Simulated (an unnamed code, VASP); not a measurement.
Two plane-wave programs on Ga26P27

```
Ga P
1.0
     0.00000    8.17575    8.17575
     8.17575    0.00000    8.17575
     8.17575    8.17575    0.00000
Ga P
26 27
Direct
  0.00039 0.00030 0.33071
  0.00047 0.00023 0.66842
  0.00038 0.33059 0.00042
  0.99975 0.33334 0.33342
  0.00038 0.33069 0.66848
  0.00053 0.66831 0.00026
  0.00046 0.66836 0.33083
  0.00002 0.66656 0.66667
  0.33064 0.00032 0.00047
  0.33348 0.99967 0.33341
  0.33086 0.00024 0.66850
  0.33348 0.33332 0.99973
  0.33346 0.33334 0.33345
  0.33301 0.33286 0.66705
  0.33094 0.66836 0.00035
  0.33306 0.66694 0.33297
  0.33308 0.66692 0.66699
  0.66851 0.00030 0.00029
  0.66845 0.00039 0.33088
  0.66670 0.99989 0.66672
  0.66845 0.33084 0.00041
  0.66706 0.33295 0.33302
  0.66706 0.33292 0.66705
  0.66674 0.66664 0.99996
  0.66711 0.66701 0.33295
  0.66675 0.66663 0.66667
  0.08303 0.08301 0.08316
  0.08343 0.08329 0.41654
  0.08334 0.08315 0.75014
  0.08342 0.41645 0.08335
  0.08339 0.41654 0.41666
  0.08308 0.41647 0.75020
  0.08348 0.74985 0.08330
  0.08316 0.75008 0.41657
  0.08321 0.75004 0.75012
  0.41669 0.08327 0.08335
  0.41662 0.08330 0.41669
  0.41660 0.08298 0.75025
  0.41663 0.41655 0.08340
  0.41676 0.41664 0.41674
  0.41677 0.41663 0.74984
  0.41663 0.75014 0.08310
  0.41681 0.74979 0.41668
  0.41664 0.75008 0.75015
  0.74990 0.08339 0.08338
  0.75019 0.08308 0.41662
  0.75023 0.08303 0.75015
  0.75022 0.41655 0.08313
  0.74987 0.41672 0.41674
  0.75023 0.41653 0.75018
  0.75030 0.75012 0.08303
  0.75027 0.75016 0.41656
  0.75007 0.74993 0.75001
```

Alike in both runs: task single point; functional PBE; k mesh 1 × 1 × 1; occupations gaussian, width 0.05 eV; collinear spin.

|  | VASP | unnamed code |
| --- | --- | --- |
| version | VASP 6.6.1 | unnamed code |
| potentials or method | VASP PAW PBE potentials, release 64 (Ga_d, P) | scalar-relativistic, plane waves, PAW |
| plane-wave cutoff (eV) | 520 | 420 |
| valence electrons in the cell | 473 | 473 |

The unnamed code gave:

| Property | Result |
| --- | --- |
| gap on the k mesh at the Fermi level (eV) | 0.42 |
| rms of the force components (eV/Å) | 0.003 |
| net moment per atom (μB) | 0.06 |
| size of the moment on the site where the two differ most (μB) | 0.27 |

Problem. Which values does VASP return?

Solution. gap on the k mesh at the Fermi level (eV): 0.42; rms of the force components (eV/Å): 0.003; net moment per atom (μB): 0.06; size of the moment on the site where the two differ most (μB): 0.25.

Site moments also hang on the region over which each program counts them. Atom by atom the forces differ by 0.001 eV/Å (rms over components). The functional is the same, so the differences come from potentials, cutoffs and numerics. The unnamed code's warnings: moment headroom below auto, stability check not made.

Time and hardware:

- unnamed code: 24 s of wall time on 8 threads of an AMD EPYC 7R43 (Zen 3), started by `dft run input.yaml --threads 8 --pin off --max-ram 16384MiB --backend cpu --events-out ev --progress --plain --runs-dir out`.

Each time is that of a single run on a host shared with other jobs, which can slow it. A time includes anything else that the run computed. The unnamed code was a development build. These times show the scale of the cost.
